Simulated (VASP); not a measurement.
# AlGa3O6 (Cm) in VASP: further runs

Runs on AlGa3O6. Level: PBEsol. Tasks: single point.

Everything below comes from runs of VASP 6.6.1. Logs are shortened: lines on timing, memory, paths and dates and some standing lists are left out, and cuts for length are marked.

### Step 1. The cell of the first run

The structure is monoclinic, space group Cm (No. 8). The conventional cell has a = 12.193 Å, b = 3.022 Å, c = 5.764 Å, α = 90.00°, β = 103.58°, γ = 90.00°. Within 2.4 Å of Al (site symmetry m) lie 4 O at 1.78 to 1.81 Å. Within 2.4 Å of Ga (site symmetry m) lie 4 O at 1.83 to 1.86 Å. Ga (site symmetry m) has 6 O at 1.93 to 2.09 Å within 2.6 Å. Ga (site symmetry m) has 6 O at 1.93 to 2.06 Å within 2.6 Å. Within 2.4 Å of O (site symmetry m) lie 1 Al at 1.78 Å and 2 Ga at 1.95 Å. O (site symmetry m) has 3 Ga at 1.83 to 1.93 Å within 2.4 Å. O (site symmetry m) has 1 Al at 1.81 Å and 3 Ga at 2.04 to 2.09 Å within 2.4 Å. Within 2.7 Å of O (site symmetry m) lie 4 Ga at 1.86 to 2.06 Å and 3 O at 2.59 to 2.67 Å.

### Step 2. Single point, PBEsol

Input file INCAR:

```
PREC = Accurate ; ENCUT = 520
EDIFF = 1E-6 ; ISMEAR = 0
SIGMA = 0.02 ; LREAL = F
LASPH = T ; NELM = 100
ALGO = Normal ; ISIF = 2
LWAVE = F ; LCHARG = F
GGA = PS ; NBANDS = 50
```

Input file KPOINTS:

```
regular mesh
0
Gamma
  4 4 4
```

Input file POSCAR:

```
AlGa3O6
1.0
    6.0962583853     -1.5110122665      0.0161531456
    6.0962583853      1.5110122665      0.0161531456
   -1.3686443354      0.0000000000      5.5992554126
Al Ga O
1 3 6
Direct
    0.0897856719      0.0897856719      0.7938357598
    0.9097347576      0.9097347576      0.2040464286
    0.6582238323      0.6582238323      0.3135251548
    0.3426787721      0.3426787721      0.6849209424
    0.1610789995      0.1610789995      0.1008234122
    0.8353292292      0.8353292292      0.8898272554
    0.1712575625      0.1712575625      0.5686033566
    0.8263437203      0.8263437203      0.4369876861
    0.4961108071      0.4961108071      0.2591643779
    0.5094566476      0.5094566476      0.7482656259
```

Potentials or basis: VASP PAW PBE potentials, release 64 (Al, Ga_d, O).

The run is started by

```sh
$ cat potpaw_PBE.64/Al/POTCAR potpaw_PBE.64/Ga_d/POTCAR potpaw_PBE.64/O/POTCAR > POTCAR
$ mpirun -np 1 vasp_std > vasp.out
```

OUTCAR:

```text
PREC = Accurate
   ENCUT = 520
   EDIFF = 1E-6
   ISMEAR = 0
   LREAL = F
   LASPH = T
   NELM = 100
   ISIF = 2
   GGA = PS

 ion  position               nearest neighbor table
   1  0.090  0.090  0.794-   5 1.78  10 1.79  10 1.79   7 1.81
   2  0.910  0.910  0.204-   6 1.83   9 1.83   9 1.83   8 1.86
   3  0.658  0.658  0.314-   9 1.93   5 1.95   5 1.95   8 2.01   7 2.09   7 2.09
   4  0.343  0.343  0.685-   6 1.93   6 1.93  10 1.98   7 2.04   8 2.06   8 2.06
   5  0.161  0.161  0.101-   1 1.78   3 1.95   3 1.95
   6  0.835  0.835  0.890-   2 1.83   4 1.93   4 1.93
   7  0.171  0.171  0.569-   1 1.81   4 2.04   3 2.09   3 2.09
   8  0.826  0.826  0.437-   2 1.86   3 2.01   4 2.06   4 2.06
   9  0.496  0.496  0.259-   2 1.83   2 1.83   3 1.93
  10  0.509  0.509  0.748-   1 1.79   1 1.79   4 1.98

  LATTYP: Found a base centered monoclinic cell.
 ALAT       =    12.1925595712
 B/A-ratio  =     0.2478580904
 C/A-ratio  =     0.4727555308
 COS(beta)  =    -0.2348681223

  Lattice vectors:

 A1 = (   6.0962583853,  -1.5110122665,   0.0161531456)
 A2 = (   6.0962583853,   1.5110122665,   0.0161531456)
 A3 = (  -1.3686443354,   0.0000000000,   5.5992554126)

Analysis of symmetry for initial positions (statically):
=====================================================================
 Subroutine PRICEL returns:
 Original cell was already a primitive cell.

 Routine SETGRP: Setting up the symmetry group for a
 base centered monoclinic supercell.

 Subroutine GETGRP returns: Found  2 space group operations
 (whereof  2 operations were pure point group operations)
 out of a pool of  4 trial point group operations.

The static configuration has the point symmetry C_1h.

Analysis of symmetry for dynamics (positions and initial velocities):
=====================================================================
 Subroutine PRICEL returns:
 Original cell was already a primitive cell.

 Routine SETGRP: Setting up the symmetry group for a
 base centered monoclinic supercell.

 Subroutine GETGRP returns: Found  2 space group operations
 (whereof  2 operations were pure point group operations)
 out of a pool of  4 trial point group operations.

The dynamic configuration has the point symmetry C_1h.

 Subroutine INISYM returns: Found  2 space group operations
 (whereof  2 operations are pure point group operations),
 and found     1 'primitive' translations

----------------------------------------------------------------------------------------

                                     Primitive cell

  volume of cell :     103.2221

  direct lattice vectors                    reciprocal lattice vectors
     6.096258385 -1.511012267  0.016153146     0.081964435 -0.330903998  0.020034835
     6.096258385  1.511012267  0.016153146     0.081964435  0.330903998  0.020034835
    -1.368644335  0.000000000  5.599255413    -0.000472914  0.000000000  0.178479579

  length of vectors
     6.280747192  6.280747192  5.764099972     0.341492341  0.341492341  0.178480206

  position of ions in fractional coordinates (direct lattice)
     0.089785672  0.089785672  0.793835760
     0.909734758  0.909734758  0.204046429
     0.658223832  0.658223832  0.313525155
     0.342678772  0.342678772  0.684920942
     0.161078999  0.161078999  0.100823412
     0.835329229  0.835329229  0.889827255
     0.171257563  0.171257563  0.568603357
     0.826343720  0.826343720  0.436987686
     0.496110807  0.496110807  0.259164378
     0.509456648  0.509456648  0.748265626

  ion indices of the primitive-cell ions
   primitive index   ion index
                 1           1
                 2           2
                 3           3
                 4           4
                 5           5
                 6           6
                 7           7
                 8           8
                 9           9
                10          10

----------------------------------------------------------------------------------------

 KPOINTS: regular mesh

Automatic generation of k-mesh.
 Grid dimensions read from file:
 generate k-points for:    4    4    4

 Generating k-lattice:

  Cartesian coordinates                     Fractional coordinates (reciprocal lattice)
     0.020491109 -0.082725999  0.005008709     0.250000000 -0.000000000  0.000000000
     0.020491109  0.082725999  0.005008709    -0.000000000  0.250000000  0.000000000
    -0.000118229  0.000000000  0.044619895     0.000000000  0.000000000  0.250000000

  Length of vectors
     0.085373085  0.085373085  0.044620051

  Shift w.r.t. Gamma in fractional coordinates (k-lattice)
     0.000000000  0.000000000  0.000000000

 Subroutine IBZKPT returns following result:
 ===========================================

 Found     24 irreducible k-points:

 Following reciprocal coordinates:
            Coordinates               Weight
  0.000000  0.000000  0.000000      1.000000
  0.250000  0.000000  0.000000      4.000000
  0.500000  0.000000  0.000000      2.000000
  0.250000  0.250000  0.000000      2.000000
  0.500000  0.250000  0.000000      4.000000
 -0.250000  0.250000  0.000000      2.000000
[... 16 lines left out ...]
 -0.250000  0.250000  0.500000      2.000000
  0.500000  0.500000  0.500000      1.000000
   k-points           NKPTS =     24   k-points in BZ     NKDIM =     24   number of bands    NBANDS=     50
   number of dos      NEDOS =    301   number of ions     NIONS =     10
   total plane-waves  NPLWV = 110592
   dimension x,y,z NGX =    48 NGY =   48 NGZ =   48
   dimension x,y,z NGXF=    96 NGYF=   96 NGZF=   96
   ions per type =               1   3   6
   NGX,Y,Z   is equivalent  to a cutoff of  12.71, 12.71, 13.84 a.u.
   NGXF,Y,Z  is equivalent  to a cutoff of  25.41, 25.41, 27.69 a.u.
 SYSTEM =  unknown system
   PREC   = accura    normal or accurate (medium, high low for compatibility)
   ISTART =      0    job   : 0-new  1-cont  2-samecut
   ICHARG =      2    charge: 1-file 2-atom 10-const
   ISPIN  =      1    spin polarized calculation?
   LNONCOLLINEAR =      F non collinear calculations
   LSORBIT =      F    spin-orbit coupling
   LASPH  =      T    aspherical Exc in radial PAW
   ENCUT  =  520.0 eV  38.22 Ry    6.18 a.u.  11.68 11.68 10.72*2*pi/ulx,y,z
   NELM   =    100;   NELMIN=  2; NELMDL= -5     # of ELM steps
   EDIFF  = 0.1E-05   stopping-criterion for ELM
   LREAL  =      F    real-space projection
   EDIFFG = 0.1E-04   stopping-criterion for IOM
   NSW    =      0    number of steps for IOM
   IBRION =     -1    ionic relax: 0-MD 1-quasi-New 2-CG
   NFREE  =      0    steps in history (QN), initial steepest desc. (CG)
   ISIF   =      2    stress and relaxation
   ISYM   =      2    0-nonsym 1-usesym 2-fastsym
   POTIM  = 0.5000    time-step for ionic-motion
   TEBEG  =    0.0;   TEEND  =   0.0 temperature during run
   PSTRESS=    0.0 pullay stress
   NELECT =      78.0000    total number of electrons
   NUPDOWN=      -1.0000    fix difference up-down
   EMIN   =  10.00;   EMAX   =-10.00  energy-range for DOS
   EFERMI =   0.00;   METHOD = LEGACY
   ISMEAR =     0;   SIGMA  =   0.02  broadening in eV -4-tet -1-fermi 0-gaus
   EFERMI_NEDOS =   21; number of points for ismear=-14 and -15
   IALGO  =     38    algorithm
   IMIX   =      4    mixing-type and parameters
     AMIX     =   0.40;   BMIX     =  1.00
     AMIX_MAG =   1.60;   BMIX_MAG =  1.00
  volume/ion in A,a.u.               =      10.32        69.66
  Fermi-wavevector in a.u.,A,eV,Ry     =   1.491130  2.817827 30.252116  2.223468
  Thomas-Fermi vector in A             =   2.603824
   LORBIT       =      0    0 simple, 1 ext, 2 COOP (PROOUT), +10 PAW based schemes
   GGA     = PS    functional components
   LHFCALC =     F    Hartree Fock is set to
   AEXX    =    0.0000 exact exchange contribution
   IVDW    =     0    specifies the selected vdW correction
   LEPSILON=     F    determine dielectric tensor
   LRPA    =     F    only Hartree local field effects (RPA)
 non-spin polarized calculation
 Gauss-broadening in eV      SIGMA  =   0.02
  energy-cutoff  :      520.00
  volume of cell :      103.22
 maximum number of plane-waves:      2811
 NGX is ok and might be reduce to    48
   NGX = 23   NGY = 23   NGZ = 21

 number of electron      78.0000008 magnetization

 Free energy of the ion-electron system (eV)
  ---------------------------------------------------
  ext. energy  EPLUGINS =         0.00000000
  ---------------------------------------------------
  free energy    TOTEN  =       -67.31069997 eV

  energy without entropy =      -67.31069997  energy(sigma->0) =      -67.31069997

 E-fermi :   4.0508     XC(G=0): -11.7138

 val. band max:        3.9469884418   @ k =   0.5000   0.5000   0.5000
 cond. band min:       6.6796401265   @ k =   0.0000   0.0000   0.0000
 fundamental gap:      2.7326516846
 Fermi energy:         4.0507844672

 k-point     1 :       0.0000    0.0000    0.0000
  band No.  band energies     occupation
      1     -14.9028      2.00000
      2     -13.8028      2.00000
      3     -13.5492      2.00000
      4     -13.3182      2.00000
      5     -13.0339      2.00000
      6     -12.7560      2.00000
[... 42 lines left out ...]
     49      16.2005      0.00000
     50      16.5220      0.00000

 k-point     2 :       0.2500    0.0000    0.0000
  band No.  band energies     occupation
      1     -14.4409      2.00000
      2     -13.6934      2.00000
      3     -13.3681      2.00000
      4     -13.2442      2.00000
      5     -12.9347      2.00000
      6     -12.7509      2.00000
[... 42 lines left out ...]
     49      14.9977      0.00000
     50      15.4960      0.00000

 k-point     3 :       0.5000    0.0000    0.0000
  band No.  band energies     occupation
      1     -13.7774      2.00000
      2     -13.6197      2.00000
      3     -13.2206      2.00000
      4     -13.1626      2.00000
      5     -12.9157      2.00000
      6     -12.7397      2.00000
[... 1102 lines left out ...]
     49      15.6572      0.00000
     50      15.7913      0.00000

 k-point    24 :       0.5000    0.5000    0.5000
  band No.  band energies     occupation
      1     -14.4630      2.00000
      2     -14.1365      2.00000
      3     -13.6369      2.00000
      4     -13.5096      2.00000
      5     -13.1317      2.00000
      6     -12.6388      2.00000
[... 42 lines left out ...]
     49      16.3874      0.00000
     50      16.8027      0.00000

------------------------ aborting loop because EDIFF is reached ----------------------------------------

  FORCE on cell =-STRESS in cart. coord.  units (eV):
  Direction    XX          YY          ZZ          XY          YZ          ZX
  --------------------------------------------------------------------------------------
  -------------------------------------------------------------------------------------
  Total        0.1306777      0.3922143      0.2053893      0.0000000      0.0000000      0.0132461
  in kB        2.0283332      6.0878113      3.1879806      0.0000000      0.0000000      0.2056012
  external PRESSURE =       3.7680417 kB  Pullay stress =       0.0000000 kB

 VOLUME and BASIS-vectors are now :
 -----------------------------------------------------------------------------
  energy-cutoff  :      520.00
  volume of cell :      103.22
      direct lattice vectors                 reciprocal lattice vectors
     6.096258385 -1.511012267  0.016153146     0.081964435 -0.330903998  0.020034835
     6.096258385  1.511012267  0.016153146     0.081964435  0.330903998  0.020034835
    -1.368644335  0.000000000  5.599255413    -0.000472914  0.000000000  0.178479579

 POSITION                                       TOTAL-FORCE (eV/Angst)
 -----------------------------------------------------------------------------------
      0.00823      0.00000      4.44779         0.007987      0.000000     -0.005258
     10.81269      0.00000      1.17190         0.001614      0.000000     -0.005145
      7.59630      0.00000      1.77677        -0.013828      0.000000     -0.016076
      3.24070      0.00000      3.84612         0.006872      0.000000      0.014824
      1.82597      0.00000      0.56974         0.005924      0.000000     -0.010211
      8.96691      0.00000      5.00936        -0.004424      0.000000      0.022200
      1.30984      0.00000      3.18929        -0.015762      0.000000      0.016183
      9.47713      0.00000      2.47350         0.016639      0.000000     -0.014869
      5.69414      0.00000      1.46716        -0.005729      0.000000     -0.001030
      5.18745      0.00000      4.20619         0.000708      0.000000     -0.000616
 -----------------------------------------------------------------------------------
    total drift:                               -0.000798     -0.000000      0.000271

  FREE ENERGIE OF THE ION-ELECTRON SYSTEM (eV)
  ---------------------------------------------------
  free  energy   TOTEN  =       -67.3106999655 eV

  energy  without entropy=      -67.3106999655  energy(sigma->0) =      -67.31069997
```

It took 2.5 min on 1 thread of Intel Xeon Platinum 8488C (Sapphire Rapids), shared host; peak memory 0.37 GiB.

Results:

- Free energy: -67.3107 eV
- Pressure: 0.4 GPa
- Largest force: 0.023 eV/Å
- Band gap on the k mesh: 2.73 eV (least direct gap 2.83 eV)

Forces on the atoms (eV/Å):
```
Al   0.008  0.000 -0.005
Ga   0.002  0.000 -0.005
Ga  -0.014  0.000 -0.016
Ga   0.007  0.000  0.015
O    0.006  0.000 -0.010
O   -0.004  0.000  0.022
O   -0.016  0.000  0.016
O    0.017  0.000 -0.015
O   -0.006  0.000 -0.001
O    0.001  0.000 -0.001
```

Caveat: the k points lie up to 0.54 Å⁻¹ apart; the PAW data sets were made with another functional, which shifts forces and pressure a little.

### Step 3. Single point, PBEsol

Input file INCAR:

```
PREC = Accurate
ENCUT = 520
EDIFF = 1E-6
ISMEAR = 0
SIGMA = 0.1
LREAL = F
LASPH = T
NELM = 100
ALGO = Normal
ISIF = 2
LWAVE = F
LCHARG = T
GGA = PS
LELF = T
LVHAR = T
NBANDS = 50
```

Input file KPOINTS:

```
Automatic mesh
0
Gamma
  6 6 4
```

Input file POSCAR:

```
AlGa3O6
1.0
    6.0888216023     -1.5117989667      0.0109089708
    6.0888216023      1.5117989667      0.0109089708
   -1.3718063737      0.0000000000      5.6049161539
Al Ga O
1 3 6
Direct
    0.0900701057      0.0900701057      0.7938665885
    0.9095066059      0.9095066059      0.2044015708
    0.6582674609      0.6582674609      0.3132510704
    0.3428644679      0.3428644679      0.6857162584
    0.1611137677      0.1611137677      0.1007284977
    0.8349923971      0.8349923971      0.8900583537
    0.1712974211      0.1712974211      0.5686690267
    0.8263362024      0.8263362024      0.4370533684
    0.4961028284      0.4961028284      0.2582076609
    0.5094487429      0.5094487429      0.7480476043
```

Potentials or basis: VASP PAW PBE potentials, release 64 (Al, Ga_d, O).

The run is started by

```sh
$ cat potpaw_PBE.64/Al/POTCAR potpaw_PBE.64/Ga_d/POTCAR potpaw_PBE.64/O/POTCAR > POTCAR
$ mpirun -np 1 vasp_std > vasp.out
```

It took 4.5 min on 1 thread of Intel Xeon Platinum 8488C (Sapphire Rapids), shared host; peak memory 0.43 GiB.

Results (log left out):

```
Free energy            : -67.3249 eV
Pressure               : 0.3 GPa
Largest force          : 0.041 eV/Å
Band gap on the k mesh : 2.73 eV (least direct gap 2.83 eV)
```

Forces in eV/Å, atoms in the order of the input:
```
Al  -0.020  0.000 -0.019
Ga   0.030  0.000 -0.028
Ga  -0.013  0.000 -0.002
Ga  -0.021  0.000 -0.011
O    0.018  0.000  0.013
O    0.012  0.000  0.018
O   -0.012  0.000 -0.008
O    0.016  0.000  0.021
O   -0.038  0.000  0.011
O    0.027  0.000  0.003
```

Stress tensor (GPa, compression positive):
```
0.38 0.00 0.07
0.00 0.25 0.00
0.07 0.00 0.15
```

Levels at points of the mesh, in eV from the valence-band top:
```csv
k point,band 37,band 38,band 39,band 40,band 41,band 42
"(0.00, 0.00, 0.00)",-0.44,-0.31,-0.10,2.73,6.14,6.59
"(0.50, 0.00, 0.00)",-0.74,-0.53,-0.17,5.46,6.73,7.30
"(0.50, 0.50, 0.00)",-0.59,-0.35,-0.20,4.49,5.32,5.86
"(0.00, 0.00, 0.50)",-0.62,-0.51,-0.32,4.87,5.37,6.99
"(0.50, 0.00, 0.50)",-1.02,-0.81,-0.65,6.77,6.88,7.86
"(0.50, 0.50, 0.50)",-0.58,-0.55,0.00,5.24,5.71,6.44
```

Caveat: the PAW data sets were made with another functional, which shifts forces and pressure a little.

### Step 4. Single point, PBEsol

This run uses another cell than the first one, of 10.42 Å³/atom.

Input file INCAR:

```
SYSTEM = AlGa3O6
PREC     = Accurate       ! precision mode
ENCUT    = 520            ! plane-wave cutoff, eV
EDIFF    = 1E-6           ! SCF threshold, eV
ISMEAR   = 0              ! smearing method
SIGMA    = 0.1            ! smearing width, eV
LREAL    = .False.        ! projectors in reciprocal space
LASPH    = .True.         ! aspherical terms in the spheres
NELM     = 80             ! most SCF steps
ALGO     = Normal         ! electronic algorithm
ISIF     = 2              ! what is computed and relaxed
LWAVE    = .False.        ! write WAVECAR
LCHARG   = .False.        ! write CHGCAR
GGA      = PS             ! functional
NBANDS   = 50             ! bands
```

Input file KPOINTS:

```
regular mesh
0
Gamma
  6 6 4
  0 0 0
```

Input file POSCAR:

```
AlGa3O6
1.0
    6.1026901900     -1.5174783300      0.0000000000
    6.1026901900      1.5174783300      0.0000000000
   -1.3850107800      0.0000000000      5.6260355500
Al Ga O
1 3 6
Direct
    0.0905000000      0.0905000000      0.7946000000
    0.9095000000      0.9095000000      0.2054000000
    0.6586600000      0.6586600000      0.3140200000
    0.3413400000      0.3413400000      0.6859800000
    0.1645000000      0.1645000000      0.1098000000
    0.8355000000      0.8355000000      0.8902000000
    0.1733000000      0.1733000000      0.5632000000
    0.8267000000      0.8267000000      0.4368000000
    0.4959000000      0.4959000000      0.2566000000
    0.5041000000      0.5041000000      0.7434000000
```

The run is started by

```sh
$ cat potpaw_PBE.64/Al/POTCAR potpaw_PBE.64/Ga_d/POTCAR potpaw_PBE.64/O/POTCAR > POTCAR
$ mpirun -np 1 vasp_std > vasp.out
```

Run time: 4.2 min. Hardware: 1 thread of Intel Xeon Platinum 8488C (Sapphire Rapids), shared host; peak memory 0.43 GiB.

It converged, with:

| Quantity | Value |
| --- | --- |
| Free energy | -67.1975 eV |
| Pressure | -1.9 GPa |
| Largest force | 1.556 eV/Å |
| Band gap on the k mesh | 2.64 eV (least direct gap 2.74 eV) |

Forces in eV/Å, atoms in the order of the input:
```
Al  -0.256  0.000  0.059
Ga  -0.083  0.000 -0.035
Ga   0.039  0.000  0.041
Ga   0.060  0.000 -0.115
O   -0.295  0.000 -1.438
O   -0.153  0.000  0.076
O   -0.925  0.000  0.889
O    0.010  0.000  0.054
O    0.112  0.000  0.026
O    1.491  0.000  0.444
```

Stress tensor (GPa, compression positive):
```
-1.37  0.00  0.06
 0.00 -1.86  0.00
 0.06  0.00 -2.45
```

Levels at points of the mesh, in eV from the valence-band top:
```
           k point  band 37  band 38  band 39  band 40  band 41  band 42
(0.00, 0.00, 0.00)    -0.47    -0.34    -0.09     2.64     5.98     6.61
(0.50, 0.00, 0.00)    -0.74    -0.52    -0.17     5.45     6.73     7.33
(0.50, 0.50, 0.00)    -0.66    -0.38    -0.20     4.61     5.09     5.77
(0.00, 0.00, 0.50)    -0.66    -0.51    -0.32     4.84     5.25     6.91
(0.50, 0.00, 0.50)    -1.03    -0.82    -0.65     6.80     6.89     7.85
(0.50, 0.50, 0.50)    -0.60    -0.60     0.00     5.23     5.72     6.48
```

Caveat: the PAW data sets were made with another functional, which shifts forces and pressure a little.

(Part 1 of 2 ends here.)
